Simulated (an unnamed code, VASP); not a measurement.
NbC: VASP beside the unnamed code

File INCAR:

```
PREC = Accurate
ENCUT = 520
EDIFF = 1E-8
ISMEAR = -1
SIGMA = 0.08
LREAL = F
LASPH = T
NELM = 120
ALGO = Normal
ISIF = 2
LWAVE = F
LCHARG = F
GGA = PS
LEFG = T
NBANDS = 16
GGA_COMPAT = F
```

File KPOINTS:

```
Automatic mesh
0
Gamma
  14 14 14
```

File POSCAR:

```
NbC
1.0
   -0.0220000000      2.1890000000      2.1890000000
    2.1890000000     -0.0220000000      2.1890000000
    2.1890000000      2.1890000000     -0.0220000000
Nb C
1 1
Direct
    0.0000000000      0.0000000000      0.0000000000
    0.5000000000      0.5000000000      0.5000000000
```

Input for the unnamed code:

```yaml
crystal:
  lattice:
    - [-0.022, 2.189, 2.189]
    - [2.189, -0.022, 2.189]
    - [2.189, 2.189, -0.022]
  atoms:
    - { symbol: Nb, position: [0.0, 0.0, 0.0] }
    - { symbol: C, position: [0.5, 0.5, 0.5] }
kpoints:
  mp_grid: { grid: [14, 14, 14] }
scf:
  occupations: { method: fermi_dirac, width: 0.08 }
hamiltonian:
  xc: pbesol
  pseudopotentials: { kind: all_electron, datasets: crystal }
output:
  forces: true
  stress: true
  eigenvalues: true
  efg: { contact_densities: true }
```

Change from the starting cell: equal xy, yz and zx shear strains of -1 %, crystal datasets.

Alike in both runs: task electric field gradients; functional PBEsol; k mesh 14 × 14 × 14; occupations fermi-dirac, width 0.08 eV; no spin polarisation.

|  | VASP | unnamed code |
| --- | --- | --- |
| version | VASP 6.6.1 | unnamed code |
| potentials or method | VASP PAW PBE potentials, release 64 (Nb_sv, C), cutoff 520 eV | all-electron PAW with datasets made for the crystal, scalar-relativistic |

```tsv
	VASP	unnamed code	unnamed code less VASP
pressure (GPa)	11.3	11.6	+0.37
traceless stress, the component that is largest in VASP (GPa)	1.83	1.83	-0.002
size of Vzz on the site where it differs most (V/Å²)	2.0	1.8	-0.14
```

VASP's potentials were made for PBE, not for PBEsol. The unnamed code ran all-electron here, and VASP with PAW potentials.

Run times:

|  | VASP | unnamed code |
| --- | --- | --- |
| wall time | not given | 13 s |
| run on | 1 core | 1 thread |
| processor | Intel Xeon Platinum 8559C (Emerald Rapids) | Intel Xeon 6975P-C (Granite Rapids) |
| launch command | `mpirun -np 1 vasp_std > vasp.out` | `dft run input.yaml --threads 1 --pin off --max-ram 3072MiB --backend cpu --events-out ev --progress --plain --runs-dir out` |

Each time is that of a single run on a host shared with other jobs, which can slow it. A time includes anything else that the run computed. The unnamed code was a development build.
